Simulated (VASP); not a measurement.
Set up this calculation in VASP 6.6.1, as the native input.

```
Task                   : relaxation of cell and atoms
Functional             : PBEsol
Potentials or basis    : VASP PAW PBE potentials, release 64 (As, Al)
Cutoff                 : 500 eV
k mesh                 : 8 × 8 × 8
Occupations            : fermi-dirac, width 0.05 eV
Spin                   : no spin polarisation
Target pressure        : 30 GPa
Dipole correction      : no
Further INCAR settings : ALGO = Normal; EDIFF = 1e-07; IBRION = 2; EDIFFG = -0.01; NSW = 80; ISIF = 3
```

The structure of AlAs lies in POSCAR:

```
AlAs
1.0
    0.0000000000      2.8304000000      2.8304000000
    2.8304000000      0.0000000000      2.8304000000
    2.8304000000      2.8304000000      0.0000000000
As Al
1 1
Direct
    0.7500000000      0.7500000000      0.7500000000
    0.0000000000      0.0000000000      0.0000000000
```

One way to write it, as run:

INCAR

```
SYSTEM = AlAs
ALGO = Normal
EDIFF = 1E-7
EDIFFG = -0.01
ENCUT = 500
GGA = PS
GGA_COMPAT = .FALSE.
IBRION = 2
ISIF = 3
ISMEAR = -1
LASPH = .TRUE.
LCHARG = .FALSE.
LREAL = .FALSE.
LWAVE = .FALSE.
NELM = 120
NELMIN = 4
NSW = 80
PREC = Accurate
PSTRESS = 300.0
SIGMA = 0.05
```

KPOINTS

```
k-points
0
G
  8 8 8
  0 0 0
```

Potentials or basis: VASP PAW PBE potentials, release 64 (As, Al).

Run with:

```console
$ cat potpaw_PBE.64/As/POTCAR potpaw_PBE.64/Al/POTCAR > POTCAR
$ mpirun -np 1 vasp_std > vasp.out
```

Results of the run:

```
Relaxed volume                                             : 17.89 Å³/atom
Relaxed cell                                               : a = 3.699 Å, b = 3.699 Å, c = 3.699 Å, α = 60.00°, β = 60.00°, γ = 60.00°
Space group after relaxing (to 0.1 Å)                      : F-43m (No. 216)
Energy change on relaxing (the run minimises the enthalpy) : +380.9 meV/atom
Ionic steps                                                : 5
Pressure after relaxing                                    : 30.0 GPa
Band gap on the k mesh                                     : 0.81 eV (least direct gap 3.58 eV)
```

Caveat: the cell is relaxed towards a set pressure, so the run minimises the enthalpy, not the energy; the volume moved by over 15 % at a fixed basis, so the end points are rough; the PAW data sets were made with another functional, which shifts forces and pressure a little.

Wall time 40 s on 1 thread of Intel(R) Xeon(R) Platinum 8488C (Sapphire Rapids), with other jobs on the host, peak memory 0.18 GiB.
